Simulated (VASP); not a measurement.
# Bi (R-3m) in VASP: further runs

The runs below take Bi through single point, with LDA.

Everything below comes from runs of VASP 6.6.1. Logs are shortened: lines on timing, memory, paths and dates and some standing lists are left out, and cuts for length are marked.

## Step 1: The cell of the first run

The structure is trigonal, space group R-3m (No. 166). The conventional cell has a = 4.442 Å, b = 4.442 Å, c = 11.573 Å, α = 90.00°, β = 90.00°, γ = 120.00°. Within 4.0 Å of Bi (site symmetry 3m) lie 6 Bi at 3.00 to 3.44 Å.

## Step 2: Single point, LDA

INCAR

```
SYSTEM = Bi
ALGO = Normal
EDIFF = 1E-7
ENCUT = 520
GGA = CA
ISIF = 2
ISMEAR = -1
LASPH = .TRUE.
LCHARG = .FALSE.
LREAL = .FALSE.
LWAVE = .FALSE.
NBANDS = 22
NELM = 100
PREC = Accurate
SIGMA = 0.05
```

KPOINTS

```
k-points
0
G
  7 7 7
  0 0 0
```

POSCAR

```
Bi
1.0
    2.2212115015      1.2824170583      3.8576100961
   -2.2212115015      1.2824170583      3.8576100961
    0.0000000000     -2.5648341167      3.8576100961
Bi
2
Direct
    0.7660000000      0.7660000000      0.7660000000
    0.2340000000      0.2340000000      0.2340000000
```

Potentials or basis: VASP PAW LDA potentials, release 64 (Bi_d).

Run with:

```
$ cat potpaw_LDA.64/Bi_d/POTCAR > POTCAR
$ mpirun -np 1 vasp_std > vasp.out
```

OUTCAR:

```text
SYSTEM = Bi
   EDIFF = 1E-7
   ENCUT = 520
   GGA = CA
   ISIF = 2
   ISMEAR = -1
   LASPH = .TRUE.
   LREAL = .FALSE.
   NELM = 100
   PREC = Accurate

 ion  position               nearest neighbor table
   1  0.766  0.766  0.766-   2 3.00   2 3.00   2 3.00   2 3.44   2 3.44   2 3.44
   2  0.234  0.234  0.234-   1 3.00   1 3.00   1 3.00   1 3.44   1 3.44   1 3.44

  LATTYP: Found a trigonal (rhomboedric) cell.
 ALAT       =     4.6324431674
 COS(alpha) =     0.5401781303

  Lattice vectors:

 A1 = (   2.2212115015,   1.2824170583,   3.8576100961)
 A2 = (  -2.2212115015,   1.2824170583,   3.8576100961)
 A3 = (   0.0000000000,  -2.5648341167,   3.8576100961)

Analysis of symmetry for initial positions (statically):
=====================================================================
 Subroutine PRICEL returns:
 Original cell was already a primitive cell.

 Routine SETGRP: Setting up the symmetry group for a
 trigonal (rhombohedral) supercell.

 Subroutine GETGRP returns: Found 12 space group operations
 (whereof 12 operations were pure point group operations)
 out of a pool of 12 trial point group operations.

The static configuration has the point symmetry D_3d.

Analysis of symmetry for dynamics (positions and initial velocities):
=====================================================================
 Subroutine PRICEL returns:
 Original cell was already a primitive cell.

 Routine SETGRP: Setting up the symmetry group for a
 trigonal (rhombohedral) supercell.

 Subroutine GETGRP returns: Found 12 space group operations
 (whereof 12 operations were pure point group operations)
 out of a pool of 12 trial point group operations.

The dynamic configuration has the point symmetry D_3d.

 Subroutine INISYM returns: Found 12 space group operations
 (whereof 12 operations are pure point group operations),
 and found     1 'primitive' translations

----------------------------------------------------------------------------------------

                                     Primitive cell

  volume of cell :      65.9309

  direct lattice vectors                    reciprocal lattice vectors
     2.221211502  1.282417058  3.857610096     0.225102382  0.129962921  0.086409286
    -2.221211502  1.282417058  3.857610096    -0.225102382  0.129962921  0.086409286
     0.000000000 -2.564834117  3.857610096     0.000000000 -0.259925842  0.086409286

  length of vectors
     4.632443167  4.632443167  4.632443167     0.273912409  0.273912409  0.273912409

  position of ions in fractional coordinates (direct lattice)
     0.766000000  0.766000000  0.766000000
     0.234000000  0.234000000  0.234000000

  ion indices of the primitive-cell ions
   primitive index   ion index
                 1           1
                 2           2

----------------------------------------------------------------------------------------

 KPOINTS: k-points

Automatic generation of k-mesh.
 Grid dimensions read from file:
 generate k-points for:    7    7    7

 Generating k-lattice:

  Cartesian coordinates                     Fractional coordinates (reciprocal lattice)
     0.032157483  0.018566132  0.012344184     0.142857143  0.000000000  0.000000000
    -0.032157483  0.018566132  0.012344184     0.000000000  0.142857143  0.000000000
     0.000000000 -0.037132263  0.012344184     0.000000000  0.000000000  0.142857143

  Length of vectors
     0.039130344  0.039130344  0.039130344

  Shift w.r.t. Gamma in fractional coordinates (k-lattice)
     0.000000000  0.000000000  0.000000000

 Subroutine IBZKPT returns following result:
 ===========================================

 Found     44 irreducible k-points:

 Following reciprocal coordinates:
            Coordinates               Weight
  0.000000  0.000000  0.000000      1.000000
  0.142857 -0.000000  0.000000      6.000000
  0.285714 -0.000000  0.000000      6.000000
  0.428571 -0.000000  0.000000      6.000000
  0.142857  0.142857  0.000000      6.000000
  0.285714  0.142857  0.000000     12.000000
[... 16 lines left out ...]
  0.285714  0.285714  0.142857      6.000000
  0.428571  0.285714  0.142857     12.000000
 [... further k-points ...]
   k-points           NKPTS =     44   k-points in BZ     NKDIM =     44   number of bands    NBANDS=     22
   number of dos      NEDOS =    301   number of ions     NIONS =      2
   total plane-waves  NPLWV =  46656
   dimension x,y,z NGX =    36 NGY =   36 NGZ =   36
   dimension x,y,z NGXF=    72 NGYF=   72 NGZF=   72
   ions per type =               2
   NGX,Y,Z   is equivalent  to a cutoff of  12.92, 12.92, 12.92 a.u.
   NGXF,Y,Z  is equivalent  to a cutoff of  25.84, 25.84, 25.84 a.u.
 SYSTEM =  Bi
   PREC   = accura    normal or accurate (medium, high low for compatibility)
   ISTART =      0    job   : 0-new  1-cont  2-samecut
   ICHARG =      2    charge: 1-file 2-atom 10-const
   ISPIN  =      1    spin polarized calculation?
   LNONCOLLINEAR =      F non collinear calculations
   LSORBIT =      F    spin-orbit coupling
   LASPH  =      T    aspherical Exc in radial PAW
   ENCUT  =  520.0 eV  38.22 Ry    6.18 a.u.   8.61  8.61  8.61*2*pi/ulx,y,z
   NELM   =    100;   NELMIN=  2; NELMDL= -5     # of ELM steps
   EDIFF  = 0.1E-06   stopping-criterion for ELM
   LREAL  =      F    real-space projection
   EDIFFG = 0.1E-05   stopping-criterion for IOM
   NSW    =      0    number of steps for IOM
   IBRION =     -1    ionic relax: 0-MD 1-quasi-New 2-CG
   NFREE  =      0    steps in history (QN), initial steepest desc. (CG)
   ISIF   =      2    stress and relaxation
   ISYM   =      2    0-nonsym 1-usesym 2-fastsym
   POTIM  = 0.5000    time-step for ionic-motion
   TEBEG  =    0.0;   TEEND  =   0.0 temperature during run
   PSTRESS=    0.0 pullay stress
   NELECT =      30.0000    total number of electrons
   NUPDOWN=      -1.0000    fix difference up-down
   EMIN   =  10.00;   EMAX   =-10.00  energy-range for DOS
   EFERMI =   0.00;   METHOD = LEGACY
   ISMEAR =    -1;   SIGMA  =   0.05  broadening in eV -4-tet -1-fermi 0-gaus
   EFERMI_NEDOS =   21; number of points for ismear=-14 and -15
   IALGO  =     38    algorithm
   IMIX   =      4    mixing-type and parameters
     AMIX     =   0.40;   BMIX     =  1.00
     AMIX_MAG =   1.60;   BMIX_MAG =  1.00
  volume/ion in A,a.u.               =      32.97       222.46
  Fermi-wavevector in a.u.,A,eV,Ry     =   1.259174  2.379493 21.572289  1.585518
  Thomas-Fermi vector in A             =   2.392747
   LORBIT       =      0    0 simple, 1 ext, 2 COOP (PROOUT), +10 PAW based schemes
   GGA     = CA    functional components
   LHFCALC =     F    Hartree Fock is set to
   AEXX    =    0.0000 exact exchange contribution
   IVDW    =     0    specifies the selected vdW correction
   LEPSILON=     F    determine dielectric tensor
   LRPA    =     F    only Hartree local field effects (RPA)
 non-spin polarized calculation
  energy-cutoff  :      520.00
  volume of cell :       65.93
 maximum number of plane-waves:      1791
   NGX = 17   NGY = 17   NGZ = 17

 number of electron      30.0000001 magnetization

 Free energy of the ion-electron system (eV)
  ---------------------------------------------------
  ext. energy  EPLUGINS =         0.00000000
  ---------------------------------------------------
  free energy    TOTEN  =        -9.13001414 eV

  energy without entropy =       -9.12890415  energy(sigma->0) =       -9.12945915

 E-fermi :   6.7762     XC(G=0): -10.0991

 val. band max:        6.6013389835   @ k =   0.4286   0.2857   0.2857
 cond. band min:       6.9040176298   @ k =   0.4286  -0.0000   0.0000
 fundamental gap:      0.3026786463
 Fermi energy:         6.7761962338

 k-point     1 :       0.0000    0.0000    0.0000
  band No.  band energies     occupation
      1     -16.1447      2.00000
      2     -16.1447      2.00000
      3     -15.9571      2.00000
      4     -15.9571      2.00000
      5     -15.9373      2.00000
      6     -15.7254      2.00000
[... 14 lines left out ...]
     21      12.6923      0.00000
     22      13.1136      0.00000

 k-point     2 :       0.1429   -0.0000    0.0000
  band No.  band energies     occupation
      1     -16.1268      2.00000
      2     -16.1218      2.00000
      3     -15.9490      2.00000
      4     -15.9428      2.00000
      5     -15.9248      2.00000
      6     -15.7376      2.00000
[... 14 lines left out ...]
     21      12.9355      0.00000
     22      14.6972      0.00000

 k-point     3 :       0.2857   -0.0000    0.0000
  band No.  band energies     occupation
      1     -16.0801      2.00000
      2     -16.0577      2.00000
      3     -15.9310      2.00000
      4     -15.9044      2.00000
      5     -15.8876      2.00000
      6     -15.7787      2.00000
[... 14 lines left out ...]
     21      13.9796      0.00000
     22      17.2557      0.00000

 k-point     4 :       0.4286   -0.0000    0.0000
  band No.  band energies     occupation
      1     -16.0316      2.00000
      2     -15.9687      2.00000
      3     -15.9148      2.00000
      4     -15.8641      2.00000
      5     -15.8552      2.00000
      6     -15.8159      2.00000
[... 14 lines left out ...]
     21      15.6913      0.00000
     22      16.3967      0.00000

 k-point     5 :       0.1429    0.1429    0.0000
  band No.  band energies     occupation
      1     -16.1415      2.00000
      2     -16.0982      2.00000
      3     -15.9564      2.00000
      4     -15.9354      2.00000
      5     -15.9189      2.00000
      6     -15.7427      2.00000
[... 14 lines left out ...]
     21      13.5187      0.00000
     22      14.0486      0.00000

 k-point     6 :       0.2857    0.1429    0.0000
  band No.  band energies     occupation
      1     -16.1188      2.00000
      2     -16.0433      2.00000
      3     -15.9442      2.00000
      4     -15.9146      2.00000
      5     -15.8869      2.00000
      6     -15.7752      2.00000
[... 14 lines left out ...]
     21      14.4016      0.00000
     22      15.6275      0.00000

 k-point     7 :       0.4286    0.1429   -0.0000
  band No.  band energies     occupation
      1     -16.0695      2.00000
      2     -15.9797      2.00000
      3     -15.9096      2.00000
      4     -15.8982      2.00000
      5     -15.8405      2.00000
      6     -15.8269      2.00000
[... 324 lines left out ...]
      6     -15.8216      2.00000
[... 14 lines left out ...]
     21      15.4801      0.00000
     22      17.3409      0.00000

 k-point    21 :      -0.2857    0.1429    0.1429
  band No.  band energies     occupation
      1     -16.0732      2.00000
      2     -15.9531      2.00000
      3     -15.9341      2.00000
      4     -15.8732      2.00000
      5     -15.8480      2.00000
      6     -15.8071      2.00000
[... 14 lines left out ...]
     21      16.1827      0.00000
     22      16.8791      0.00000

 k-point    22 :      -0.1429    0.1429    0.1429
  band No.  band energies     occupation
      1     -16.1204      2.00000
      2     -16.0328      2.00000
      3     -15.9521      2.00000
      4     -15.8981      2.00000
      5     -15.8829      2.00000
      6     -15.7835      2.00000
[... 14 lines left out ...]
     21      14.5222      0.00000
     22      15.8427      0.00000

 k-point    23 :       0.2857    0.2857    0.1429
  band No.  band energies     occupation
      1     -16.1225      2.00000
      2     -16.0546      2.00000
      3     -15.9495      2.00000
      4     -15.9180      2.00000
      5     -15.9022      2.00000
      6     -15.7569      2.00000
[... 14 lines left out ...]
     21      14.6088      0.00000
     22      15.3587      0.00000

 k-point    24 :       0.4286    0.2857    0.1429
  band No.  band energies     occupation
      1     -16.1022      2.00000
      2     -16.0124      2.00000
      3     -15.9386      2.00000
      4     -15.8998      2.00000
      5     -15.8775      2.00000
      6     -15.7795      2.00000
[... 14 lines left out ...]
     21      15.2357      0.00000
     22      15.9472      0.00000

 [... further k-points ...]

------------------------ aborting loop because EDIFF is reached ----------------------------------------

  FORCE on cell =-STRESS in cart. coord.  units (eV):
  Direction    XX          YY          ZZ          XY          YZ          ZX
  --------------------------------------------------------------------------------------
  -------------------------------------------------------------------------------------
  Total        0.8495167      0.8495167      0.5401409      0.0000000     -0.0000000     -0.0000000
  in kB       20.6439946     20.6439946     13.1258923      0.0000000     -0.0000000     -0.0000000
  external PRESSURE =      18.1379605 kB  Pullay stress =       0.0000000 kB

 VOLUME and BASIS-vectors are now :
 -----------------------------------------------------------------------------
  energy-cutoff  :      520.00
  volume of cell :       65.93
      direct lattice vectors                 reciprocal lattice vectors
     2.221211502  1.282417058  3.857610096     0.225102382  0.129962921  0.086409286
    -2.221211502  1.282417058  3.857610096    -0.225102382  0.129962921  0.086409286
     0.000000000 -2.564834117  3.857610096     0.000000000 -0.259925842  0.086409286

 POSITION                                       TOTAL-FORCE (eV/Angst)
 -----------------------------------------------------------------------------------
      0.00000     -0.00000      8.86479         0.000000      0.000000     -0.368315
      0.00000     -0.00000      2.70804         0.000000     -0.000000      0.368315
 -----------------------------------------------------------------------------------
    total drift:                               -0.000000      0.000000     -0.000000

  FREE ENERGIE OF THE ION-ELECTRON SYSTEM (eV)
  ---------------------------------------------------
  free  energy   TOTEN  =        -9.1300141443 eV

  energy  without entropy=       -9.1289041537  energy(sigma->0) =       -9.12945915
```

It took 66 s on 1 thread of Intel Xeon 8259CL, shared host; peak memory 0.2 GiB.

What came out:

```
Free energy   : -9.1300 eV
Pressure      : 1.8 GPa
Largest force : 0.368 eV/Å
```

Forces on the atoms (eV/Å):
```
Bi   0.000  0.000 -0.368
Bi   0.000  0.000  0.368
```

Stress tensor (GPa, compression positive):
```
2.06 0.00 0.00
0.00 2.06 0.00
0.00 0.00 1.31
```

Caveat: spin-orbit coupling is left out, which moves the levels of the heavy elements.

## Step 3: Single point, LDA

This run uses another cell than the first one, of 33.67 Å³/atom.

INCAR

```
PREC = Accurate
ENCUT = 520
EDIFF = 1E-7
ISMEAR = -1
SIGMA = 0.05
LREAL = False
LASPH = True
NELM = 100
ALGO = Normal
ISIF = 2
LWAVE = False
LCHARG = False
GGA = CA
NBANDS = 22
```

KPOINTS

```
Automatic mesh
0
Gamma
  7 7 7
```

POSCAR

```
Bi
1.0
    2.2368543514      1.2914484619      3.8847772595
   -2.2368543514      1.2914484619      3.8847772595
    0.0000000000     -2.5828969239      3.8847772595
Bi
2
Direct
    0.7660000000      0.7660000000      0.7660000000
    0.2340000000      0.2340000000      0.2340000000
```

Potentials or basis: VASP PAW LDA potentials, release 64 (Bi_d).

Run with:

```
$ cat potpaw_LDA.64/Bi_d/POTCAR > POTCAR
$ mpirun -np 1 vasp_std > vasp.out
```

OUTCAR:

```text
PREC = Accurate
   ENCUT = 520
   EDIFF = 1E-7
   ISMEAR = -1
   LREAL = False
   LASPH = True
   NELM = 100
   ISIF = 2
   GGA = CA

 ion  position               nearest neighbor table
   1  0.766  0.766  0.766-   2 3.02   2 3.02   2 3.02   2 3.47   2 3.47   2 3.47
   2  0.234  0.234  0.234-   1 3.02   1 3.02   1 3.02   1 3.47   1 3.47   1 3.47

  LATTYP: Found a trigonal (rhomboedric) cell.
 ALAT       =     4.6650670815
 COS(alpha) =     0.5401781303

  Lattice vectors:
[... 785 lines left out ...]
 [... further k-points ...]

------------------------ aborting loop because EDIFF is reached ----------------------------------------

  FORCE on cell =-STRESS in cart. coord.  units (eV):
  Direction    XX          YY          ZZ          XY          YZ          ZX
  --------------------------------------------------------------------------------------
  -------------------------------------------------------------------------------------
  Total        0.3173954      0.3173954      0.0903925      0.0000000     -0.0000000      0.0000000
  in kB        7.5522964      7.5522964      2.1508528      0.0000000     -0.0000000      0.0000000
  external PRESSURE =       5.7518152 kB  Pullay stress =       0.0000000 kB

 VOLUME and BASIS-vectors are now :
 -----------------------------------------------------------------------------
  energy-cutoff  :      520.00
  volume of cell :       67.33
      direct lattice vectors                 reciprocal lattice vectors
     2.236854351  1.291448462  3.884777259     0.223528188  0.129054060  0.085805005
    -2.236854351  1.291448462  3.884777259    -0.223528188  0.129054060  0.085805005
     0.000000000 -2.582896924  3.884777259     0.000000000 -0.258108119  0.085805005

 POSITION                                       TOTAL-FORCE (eV/Angst)
 -----------------------------------------------------------------------------------
      0.00000     -0.00000      8.92722         0.000000      0.000000     -0.261682
      0.00000     -0.00000      2.72711         0.000000     -0.000000      0.261682
 -----------------------------------------------------------------------------------
    total drift:                               -0.000000      0.000000     -0.000000

  FREE ENERGIE OF THE ION-ELECTRON SYSTEM (eV)
  ---------------------------------------------------
  free  energy   TOTEN  =        -9.1410159028 eV

  energy  without entropy=       -9.1398327843  energy(sigma->0) =       -9.14042434
```

OSZICAR:

```text
N       E                     dE             d eps       ncg     rms          rms(c)
DAV:   1     0.310920782623E+03    0.31092E+03   -0.16207E+04  1936   0.166E+03
DAV:   2     0.176173365573E+02   -0.29330E+03   -0.28594E+03  1954   0.445E+02
DAV:   3    -0.824104859794E+01   -0.25858E+02   -0.25615E+02  2344   0.145E+02
DAV:   4    -0.912735496703E+01   -0.88631E+00   -0.88597E+00  2368   0.295E+01
DAV:   5    -0.916563575605E+01   -0.38281E-01   -0.38280E-01  2808   0.551E+00    0.112E+00
DAV:   6    -0.914888586532E+01    0.16750E-01   -0.19221E-02  2546   0.147E+00    0.642E-01
DAV:   7    -0.914104904364E+01    0.78368E-02   -0.12648E-02  2474   0.120E+00    0.103E-01
DAV:   8    -0.914100910059E+01    0.39943E-04   -0.13278E-03  2262   0.417E-01    0.198E-02
DAV:   9    -0.914101636892E+01   -0.72683E-05   -0.60203E-05  2950   0.571E-02    0.793E-03
DAV:  10    -0.914101583777E+01    0.53115E-06   -0.32088E-06  2634   0.154E-02    0.158E-03
DAV:  11    -0.914101590283E+01   -0.65067E-07   -0.17498E-07  1856   0.321E-03
   1 F= -.91410159E+01 E0= -.91404243E+01  d E =-.118312E-02
```

stdout:

```text
POSCAR found type information on POSCAR Bi
 POSCAR found :  1 types and       2 ions
 scaLAPACK will be used
 LDA part: xc-table for (Slater(with rela. corr.)+CA(PZ))
 , standard interpolation
 POSCAR, INCAR and KPOINTS ok, starting setup
 FFT: planning ... GRIDC
 FFT: planning ... GRID_SOFT
 FFT: planning ... GRID
 WAVECAR not read
 entering main loop
```

It took 83 s on 1 thread of Intel Xeon 8259CL, shared host; peak memory 0.2 GiB.

What came out:

```
Free energy   : -9.1410 eV
Pressure      : 0.6 GPa
Largest force : 0.262 eV/Å
```

Forces in eV/Å, atoms in the order of the input:
```
Bi   0.000  0.000 -0.262
Bi   0.000  0.000  0.262
```

Levels at points of the mesh, in eV from the Fermi level:
| k point | band 12 | band 13 | band 14 | band 15 | band 16 | band 17 | band 18 | band 19 |
| --- | --- | --- | --- | --- | --- | --- | --- | --- |
| (0.00, 0.00, 0.00) | -7.21 | -1.48 | -1.20 | -1.20 | 2.64 | 3.13 | 3.13 | 5.78 |

Caveat: spin-orbit coupling is left out, which moves the levels of the heavy elements.

(Continued in part 2 of 2.)
